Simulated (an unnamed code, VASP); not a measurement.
# One calculation of HfB, two programs

Contents of INCAR:

```
PREC     = Accurate       # precision mode
ENCUT    = 500            # plane-wave cutoff, eV
EDIFF    = 1E-6           # SCF threshold, eV
ISMEAR   = 0              # smearing method
SIGMA    = 0.05           # smearing width, eV
LREAL    = False          # projectors in reciprocal space
LASPH    = True           # aspherical terms in the spheres
NELM     = 120            # most SCF steps
ALGO     = Normal         # electronic algorithm
ISIF     = 2              # what is computed and relaxed
LWAVE    = False          # write WAVECAR
LCHARG   = False          # write CHGCAR
GGA      = RE             # functional
NBANDS   = 14             # bands
GGA_COMPAT= False
```

The input KPOINTS:

```
Automatic mesh
0
Gamma
  8 8 8
```

File POSCAR:

```
HfB
1.0
    0.0000000000      2.4447485632      2.4447485632
    2.4447485632      0.0000000000      2.4447485632
    2.4447485632      2.4447485632      0.0000000000
Hf B
1 1
Direct
    0.5000000000      0.5000000000      0.5000000000
    0.0000000000      0.0000000000      0.0000000000
```

Input for the unnamed code:

```yaml
crystal:
  lattice:
    - [0.0, 2.4447485632, 2.4447485632]
    - [2.4447485632, 0.0, 2.4447485632]
    - [2.4447485632, 2.4447485632, 0.0]
  atoms:
    - { symbol: Hf, position: [0.5, 0.5, 0.5] }
    - { symbol: B, position: [0.0, 0.0, 0.0] }
basis:
  ecutwfc: 420
  ecutrho_ratio: 4
kpoints:
  mp_grid: { grid: [8, 8, 8] }
hamiltonian:
  xc: revpbe
scf:
  occupations: { method: gaussian, width: 0.05 }
output:
  forces: true
  stress: true
  eigenvalues: true
```

Alike in both runs: task single point; functional revPBE; k mesh 8 × 8 × 8; occupations gaussian, width 0.05 eV; no spin polarisation.

|  | VASP | unnamed code |
| --- | --- | --- |
| version | VASP 6.6.1 | unnamed code |
| potentials or method | VASP PAW PBE potentials, release 64 (Hf_pv, B) | scalar-relativistic, plane waves, PAW |
| plane-wave cutoff (eV) | 500 | 420 |
| valence electrons in the cell | 13 | 29 |

```csv
,VASP,unnamed code,unnamed code less VASP
gap on the k mesh at the Fermi level (eV),none,none,-
pressure (GPa),-3.1,-3.1,+0.03
```

VASP's potentials were made for PBE, not for revPBE. A gap of «none» marks a metal or a gap that the smearing closes. The functional is the same, so the differences come from potentials, cutoffs and numerics. VASP's potentials hold 13 valence electrons a cell and the unnamed code's 29, so a difference there can come from the potentials and not from the codes.

Neither program's run includes spin-orbit coupling.

Time and hardware:

- unnamed code: 0.44 s of wall time on 4 threads of an Arm Neoverse V2, started by `dft run input.yaml --threads 4 --pin off --max-ram 8192MiB --backend cpu --events-out ev --progress --plain --runs-dir out`.

Each time is that of a single run on a host shared with other jobs, which can slow it. A time includes anything else that the run computed. The unnamed code was a development build. These times show the scale of the cost.
